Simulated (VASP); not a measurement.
Set up this calculation in VASP 6.6.1, as the native input.

| Item | Value |
| --- | --- |
| Task | relaxation of cell and atoms |
| Functional | PBE0 |
| Potentials or basis | VASP PAW PBE potentials, release 64 (Si) |
| Cutoff | 500 eV |
| k mesh | 3 × 3 × 3 |
| Occupations | gaussian, width 0.01 eV |
| Spin | no spin polarisation |
| Dipole correction | no |
| Grid for exact exchange (PRECFOCK) | Normal |
| Further INCAR settings | ALGO = Normal; EDIFF = 1e-07; IBRION = 2; EDIFFG = -0.01; NSW = 80; ISIF = 3 |
| Share of exact exchange | 0.25 |

The system is Si.

```xyz
2
Lattice="0.0000 2.6706 2.6177 2.6706 0.0000 2.6177 2.6706 2.6706 0.0000" Properties=species:S:1:pos:R:3 pbc="T T T"
Si    0.0000    0.0000    0.0000
Si    1.3353    1.3353    1.3089
```

One way to write it, as run:

POSCAR

```
Si
1.0
    0.0000000000      2.6706167329      2.6177349785
    2.6706167329      0.0000000000      2.6177349785
    2.6706167329      2.6706167329      0.0000000000
Si
2
Direct
    0.0000000000      0.0000000000      0.0000000000
    0.2500000000      0.2500000000      0.2500000000
```

INCAR.step1

```
SYSTEM = Si
PREC = Accurate
ENCUT = 500
EDIFF = 1E-5
ISMEAR = 0
SIGMA = 0.01
LREAL = .FALSE.
LASPH = .TRUE.
NELM = 120
ALGO = Normal
LWAVE = .TRUE.
LCHARG = .FALSE.
GGA = PE
NBANDS = 11
GGA_COMPAT = .FALSE.
IBRION = 2
ISIF = 3
EDIFFG = -0.005
NELMIN = 4
NSW = 100
```

INCAR.step2

```
SYSTEM = Si
PREC = Accurate
ENCUT = 500
EDIFF = 1E-7
ISMEAR = 0
SIGMA = 0.01
LREAL = .FALSE.
LASPH = .TRUE.
NELM = 120
ALGO = Normal
ISIF = 3
LWAVE = .FALSE.
LCHARG = .FALSE.
GGA = PE
LHFCALC = .TRUE.
AEXX = 0.25
PRECFOCK = Normal
IBRION = 2
NSW = 80
EDIFFG = -0.01
ISTART = 1
GGA_COMPAT = .FALSE.
NELMIN = 4
```

KPOINTS

```
Automatic mesh
0
G
  3 3 3
  0 0 0
```

Potentials or basis: VASP PAW PBE potentials, release 64 (Si).

Command:

```sh
$ cat potpaw_PBE.64/Si/POTCAR > POTCAR
$ cp INCAR.step1 INCAR
$ mpirun -np 1 vasp_std > vasp.out
$ cp INCAR.step2 INCAR
$ mpirun -np 1 vasp_std > vasp.out
```

Results of the run:

```yaml
Relaxed_volume: 20.37 Å³/atom
Relaxed_cell: a = 3.862 Å, b = 3.862 Å, c = 3.862 Å, α = 60.00°, β = 60.00°, γ = 60.00°
Space_group_after_relaxing_to_0.1_Å: Fd-3m (No. 227)
Energy_gained_by_relaxing: 53.2 meV/atom
Ionic_steps: 6
Pressure_after_relaxing: 0.1 GPa
Band_gap_on_the_k_mesh: 2.23 eV (least direct gap 4.19 eV)
```

Caveat: the k points lie up to 0.66 Å⁻¹ apart in the final cell; the PAW data sets were made with another functional, which shifts forces and pressure a little.

Run time: 3.2 min on 1 thread of AMD EPYC (Zen 3) (shared host), peak memory 0.13 GiB.
